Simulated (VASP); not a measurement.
# Sn (P-1) in VASP: relaxation of cell and atoms with BLYP+D3(BJ)

Aim: the relaxation of cell and atoms of Sn with BLYP+D3(BJ).

Everything below comes from runs of VASP 6.6.1. Logs are shortened: lines on timing, memory, paths and dates and some standing lists are left out, and cuts for length are marked.

## (1) The cell of the first run

The typed cell holds 1 atom: a = 3.234 Å, b = 3.520 Å, c = 3.421 Å, α = 119.67°, β = 114.67°, γ = 94.75°.

## (2) Relaxation of cell and atoms, BLYP+D3(BJ)

File INCAR:

```
  PREC = Accurate
  ENCUT = 500
  EDIFF = 1E-7
  ISMEAR = -1
  SIGMA = 0.05
  LREAL = False
  LASPH = True
  NELM = 120
  ALGO = Normal
  ISIF = 3
  LWAVE = False
  LCHARG = False
  GGA = B5
  ALDAX = 1.0
  AGGAX = 1.0
  AGGAC = 1.0
  ALDAC = 0.0
  IVDW = 12
  VDW_S6 = 1.0
  VDW_S8 = 2.6996
  VDW_A1 = 0.4298
  VDW_A2 = 4.2359
  IBRION = 2
  NSW = 60
  EDIFFG = -0.01
  GGA_COMPAT = False
  NELMIN = 4
  KPAR = 8
```

File KPOINTS:

```
Automatic mesh
0
Gamma
  10 9 10
```

File POSCAR:

```
Sn
1.0
   -1.6664398100      1.7077874900      2.1828021800
    1.7938717800     -1.8589232500      2.3916531200
    1.6937133800      1.8854440200     -2.2975624100
Sn
1
Direct
    0.0000000000      0.0000000000      0.0000000000
```

Potentials or basis: VASP PAW PBE potentials, release 64 (Sn_d).

The run is started by

```sh
$ cat potpaw_PBE.64/Sn_d/POTCAR > POTCAR
$ mpirun -np 8 vasp_std > vasp.out
```

OUTCAR:

```text
PREC = Accurate
   ENCUT = 500
   EDIFF = 1E-7
   ISMEAR = -1
   LREAL = False
   LASPH = True
   NELM = 120
   ISIF = 3
   GGA = B5
   IVDW = 12
   IBRION = 2
   NSW = 60
   EDIFFG = -0.01
   NELMIN = 4
 IVDW          = 12

 ion  position               nearest neighbor table
   1  0.000  0.000  0.000-

  LATTYP: Found a triclinic cell.
 ALAT       =     3.4208708239
 B/A-ratio  =     2.8122095242
 C/A-ratio  =     3.1129973406
 COS(alpha) =     0.0086797856
 COS(beta)  =     0.5773722393
 COS(gamma) =     0.8173704403

  Lattice vectors:

 A1 = (  -1.6937133800,  -1.8854440200,   2.2975624100)
 A2 = (  -3.2327212200,  -0.3287922900,   9.0548198900)
 A3 = (  -5.3632776500,  -8.9472920500,  -2.1414631400)

Analysis of symmetry for initial positions (statically):
=====================================================================
 Subroutine PRICEL returns:
 Original cell was already a primitive cell.

 Routine SETGRP: Setting up the symmetry group for a
 triclinic supercell.

 Subroutine GETGRP returns: Found  2 space group operations
 (whereof  2 operations were pure point group operations)
 out of a pool of  2 trial point group operations.

The static configuration has the point symmetry S_2 .

Analysis of symmetry for dynamics (positions and initial velocities):
=====================================================================
 Subroutine PRICEL returns:
 Original cell was already a primitive cell.

 Routine SETGRP: Setting up the symmetry group for a
 triclinic supercell.

 Subroutine GETGRP returns: Found  2 space group operations
 (whereof  2 operations were pure point group operations)
 out of a pool of  2 trial point group operations.

The dynamic configuration has the point symmetry S_2 .

 Subroutine INISYM returns: Found  2 space group operations
 (whereof  2 operations are pure point group operations),
 and found     1 'primitive' translations

----------------------------------------------------------------------------------------

                                     Primitive cell

  volume of cell :      28.6090

  direct lattice vectors                    reciprocal lattice vectors
    -1.666439810  1.707787490  2.182802180    -0.008330794  0.285654880  0.228275108
     1.793871780 -1.858923250  2.391653120     0.281005731  0.004603730  0.210929304
     1.693713380  1.885444020 -2.297562410     0.284598910  0.276179056  0.001196543

  length of vectors
     3.233911735  3.520451144  3.420870824     0.365756254  0.351392354  0.396576402

  position of ions in fractional coordinates (direct lattice)
     0.000000000  0.000000000  0.000000000

  ion indices of the primitive-cell ions
   primitive index   ion index
                 1           1

----------------------------------------------------------------------------------------

 KPOINTS: Automatic mesh

Automatic generation of k-mesh.
 Grid dimensions read from file:
 generate k-points for:   10    9   10

 Generating k-lattice:

  Cartesian coordinates                     Fractional coordinates (reciprocal lattice)
    -0.000833079  0.028565488  0.022827511     0.100000000 -0.000000000  0.000000000
     0.031222859  0.000511526  0.023436589     0.000000000  0.111111111  0.000000000
     0.028459891  0.027617906  0.000119654     0.000000000 -0.000000000  0.100000000

  Length of vectors
     0.036575625  0.039043595  0.039657640

  Shift w.r.t. Gamma in fractional coordinates (k-lattice)
     0.000000000  0.000000000  0.000000000

 Subroutine IBZKPT returns following result:
 ===========================================

 Found    452 irreducible k-points:

 Following reciprocal coordinates:
            Coordinates               Weight
  0.000000  0.000000  0.000000      1.000000
  0.100000  0.000000 -0.000000      2.000000
  0.200000  0.000000 -0.000000      2.000000
  0.300000  0.000000 -0.000000      2.000000
  0.400000 -0.000000 -0.000000      2.000000
  0.500000  0.000000 -0.000000      1.000000
[... 16 lines left out ...]
 -0.400000  0.222222  0.000000      2.000000
 -0.300000  0.222222  0.000000      2.000000
 [... further k-points ...]
   k-points           NKPTS =    452   k-points in BZ     NKDIM =    452   number of bands    NBANDS=     11
   number of dos      NEDOS =    301   number of ions     NIONS =      1
   total plane-waves  NPLWV =  18816
   dimension x,y,z NGX =    24 NGY =   28 NGZ =   28
   dimension x,y,z NGXF=    48 NGYF=   56 NGZF=   56
   ions per type =               1
   NGX,Y,Z   is equivalent  to a cutoff of  12.34, 13.22, 13.61 a.u.
   NGXF,Y,Z  is equivalent  to a cutoff of  24.68, 26.44, 27.21 a.u.
 SYSTEM =  unknown system
   PREC   = accura    normal or accurate (medium, high low for compatibility)
   ISTART =      0    job   : 0-new  1-cont  2-samecut
   ICHARG =      2    charge: 1-file 2-atom 10-const
   ISPIN  =      1    spin polarized calculation?
   LNONCOLLINEAR =      F non collinear calculations
   LSORBIT =      F    spin-orbit coupling
   LASPH  =      T    aspherical Exc in radial PAW
   ENCUT  =  500.0 eV  36.75 Ry    6.06 a.u.   5.90  6.42  6.24*2*pi/ulx,y,z
   NELM   =    120;   NELMIN=  4; NELMDL= -5     # of ELM steps
   EDIFF  = 0.1E-06   stopping-criterion for ELM
   LREAL  =      F    real-space projection
   EDIFFG = -.1E-01   stopping-criterion for IOM
   NSW    =     60    number of steps for IOM
   IBRION =      2    ionic relax: 0-MD 1-quasi-New 2-CG
   NFREE  =      1    steps in history (QN), initial steepest desc. (CG)
   ISIF   =      3    stress and relaxation
   ISYM   =      2    0-nonsym 1-usesym 2-fastsym
   POTIM  = 0.5000    time-step for ionic-motion
   TEBEG  =    0.0;   TEEND  =   0.0 temperature during run
   PSTRESS=    0.0 pullay stress
   NELECT =      14.0000    total number of electrons
   NUPDOWN=      -1.0000    fix difference up-down
   EMIN   =  10.00;   EMAX   =-10.00  energy-range for DOS
   EFERMI =   0.00;   METHOD = LEGACY
   ISMEAR =    -1;   SIGMA  =   0.05  broadening in eV -4-tet -1-fermi 0-gaus
   EFERMI_NEDOS =   21; number of points for ismear=-14 and -15
   IALGO  =     38    algorithm
   IMIX   =      4    mixing-type and parameters
     AMIX     =   0.40;   BMIX     =  1.00
     AMIX_MAG =   1.60;   BMIX_MAG =  1.00
  volume/ion in A,a.u.               =      28.61       193.06
  Fermi-wavevector in a.u.,A,eV,Ry     =   1.290080  2.437897 22.644248  1.664305
  Thomas-Fermi vector in A             =   2.421933
   LORBIT       =      0    0 simple, 1 ext, 2 COOP (PROOUT), +10 PAW based schemes
   GGA     = B5    functional components
   LHFCALC =     F    Hartree Fock is set to
   AEXX    =    0.0000 exact exchange contribution
   IVDW    =    12    specifies the selected vdW correction
   LEPSILON=     F    determine dielectric tensor
   LRPA    =     F    only Hartree local field effects (RPA)
 conjugate gradient relaxation of ions
 non-spin polarized calculation
  energy-cutoff  :      500.00
  volume of cell :       28.61
 maximum number of plane-waves:       743
   NGX = 11   NGY = 13   NGZ = 13

--------------------------------------- Ionic step        1  -------------------------------------------

 number of electron      14.0000001 magnetization

 Free energy of the ion-electron system (eV)
  ---------------------------------------------------
  ext. energy  EPLUGINS =         0.00000000
  ---------------------------------------------------
  free energy    TOTEN  =        -2.92594475 eV

  energy without entropy =       -2.92131941  energy(sigma->0) =       -2.92363208

------------------------ aborting loop because EDIFF is reached ----------------------------------------

 Edisp (eV)   -0.87381

 E8    (eV) :    -0.6714

  FORCE on cell =-STRESS in cart. coord.  units (eV):
  Direction    XX          YY          ZZ          XY          YZ          ZX
  --------------------------------------------------------------------------------------
  -------------------------------------------------------------------------------------
  Total      -0.13886    -0.29385    -0.24259     0.02470     0.23019    -0.21874
  in kB      -7.77643   -16.45634   -13.58568     1.38345    12.89126   -12.25012
  external pressure =      -12.61 kB  Pullay stress =        0.00 kB
[... 94 lines left out ...]
  FREE ENERGIE OF THE ION-ELECTRON SYSTEM (eV)
  ---------------------------------------------------
  free  energy   TOTEN  =        -3.8166394053 eV

  energy  without entropy=       -3.8131562334  energy(sigma->0) =       -3.81489782

[... ionic steps 4 to 23 ...]

--------------------------------------- Ionic step       24  -------------------------------------------

 number of electron      14.0000001 magnetization

------------------------ aborting loop because EDIFF is reached ----------------------------------------

 Edisp (eV)   -0.90606

 E8    (eV) :    -0.6958
[... 67 lines left out ...]
  energy  without entropy=       -3.8180130560  energy(sigma->0) =       -3.81985930

--------------------------------------- Ionic step       26  -------------------------------------------

 number of electron      14.0000001 magnetization

 Free energy of the ion-electron system (eV)
  ---------------------------------------------------
  ext. energy  EPLUGINS =         0.00000000
  ---------------------------------------------------
  free energy    TOTEN  =        -2.91486818 eV

  energy without entropy =       -2.91119284  energy(sigma->0) =       -2.91303051

 E-fermi :   8.4720     XC(G=0):  -9.6894

 val. band max:        8.4583142243   @ k =  -0.4000  -0.3333   0.4000
 cond. band min:       8.4739388296   @ k =   0.2000   0.0000   0.5000
 fundamental gap:      0.0156246053
 Fermi energy:         8.4720129469

 k-point     1 :       0.0000    0.0000    0.0000
  band No.  band energies     occupation
      1     -13.1272      2.00000
      2     -13.1066      2.00000
      3     -13.0624      2.00000
      4     -13.0511      2.00000
      5     -12.9830      2.00000
      6      -2.5956      2.00000
      7      15.4532      0.00000
      8      15.9650      0.00000
      9      16.1295      0.00000
     10      19.5775      0.00000
     11      19.9193      0.00000
[... 309 lines left out ...]
 k-point    24 :      -0.3000    0.2222    0.0000
  band No.  band energies     occupation
      1     -13.1530      2.00000
      2     -13.0862      2.00000
      3     -13.0083      2.00000
      4     -13.0023      2.00000
      5     -12.9692      2.00000
      6      -0.8432      2.00000
      7      10.3012      0.00000
      8      12.1098      0.00000
      9      12.6065      0.00000
     10      16.2339      0.00000
     11      17.4341      0.00000

 [... further k-points ...]

------------------------ aborting loop because EDIFF is reached ----------------------------------------

 Edisp (eV)   -0.90685

 E8    (eV) :    -0.6965

  FORCE on cell =-STRESS in cart. coord.  units (eV):
  Direction    XX          YY          ZZ          XY          YZ          ZX
  --------------------------------------------------------------------------------------
  -------------------------------------------------------------------------------------
  Total      -0.00466    -0.00915    -0.00520    -0.00236    -0.00273     0.00601
  in kB      -0.27135    -0.53255    -0.30254    -0.13705    -0.15879     0.34995
  external pressure =       -0.37 kB  Pullay stress =        0.00 kB
[... 16 lines left out ...]
  FREE ENERGIE OF THE ION-ELECTRON SYSTEM (eV)
  ---------------------------------------------------
  free  energy   TOTEN  =        -3.8217210065 eV

  energy  without entropy=       -3.8180456621  energy(sigma->0) =       -3.81988333

 reached required accuracy - stopping structural energy minimisation
```

It took 2.8 min on 8 MPI ranks of Intel Xeon 6975P-C (Granite Rapids), shared host; peak memory 0.31 GiB.

Results:

* Free energy: -3.8217 eV
* Relaxed volume: 27.53 Å³/atom
* Relaxed cell: a = 3.378 Å, b = 3.332 Å, c = 3.341 Å, α = 115.38°, β = 117.42°, γ = 97.43°
* Space group after relaxing (to 0.1 Å): P-1 (No. 2)
* Energy gained by relaxing: 22.0 meV/atom
* Ionic steps: 26
* Pressure after relaxing: 0.0 GPa
* Band gap on the k mesh: zero (bands 7 and 8 overlap by 8.91 eV)
* Dispersion energy per atom: -0.907 eV

Step by step:
```
step  energy change (eV)  largest force (eV/Å)  pressure (GPa)  volume (Å³)
   1              0.0000                0.0000           -1.26        28.61
   2             -0.0134                0.0000           -0.07        27.68
   3             -0.0169                0.0000            1.07        26.96
   4             -0.0206                0.0000            0.35        27.30
   5             -0.0206                0.0000            0.35        27.31
   6             -0.0209                0.0000           -0.08        27.55
   7             -0.0209                0.0000           -0.01        27.52
   8             -0.0209                0.0000           -0.03        27.53
   9             -0.0209                0.0000           -0.03        27.52
  10             -0.0210                0.0000            0.01        27.50
  11             -0.0210                0.0000            0.11        27.47
  12             -0.0210                0.0000            0.12        27.47
  13             -0.0211                0.0000            0.10        27.48
  14             -0.0211                0.0000            0.08        27.49
  15             -0.0212                0.0000            0.02        27.53
  16             -0.0214                0.0000           -0.11        27.59
  17             -0.0215                0.0000           -0.09        27.59
  18             -0.0215                0.0000           -0.09        27.59
  19             -0.0216                0.0000           -0.05        27.57
  20             -0.0218                0.0000            0.03        27.50
  21             -0.0217                0.0000            0.25        27.38
  22             -0.0219                0.0000            0.11        27.46
  23             -0.0219                0.0000            0.04        27.50
  24             -0.0220                0.0000           -0.06        27.56
  25             -0.0220                0.0000           -0.05        27.54
  26             -0.0220                0.0000           -0.04        27.53
```

Final structure:
```xyz
1
Lattice="-1.8229 1.7624 2.2317 1.7789 -1.7658 2.1950 1.7871 1.7269 -2.2326" Properties=species:S:1:pos:R:3 pbc="T T T"
Sn    1.7871    1.7269   -2.2326
```

Caveat: the PAW data sets were made with another functional, which shifts forces and pressure a little; spin-orbit coupling is left out, which moves the levels of the heavy elements.
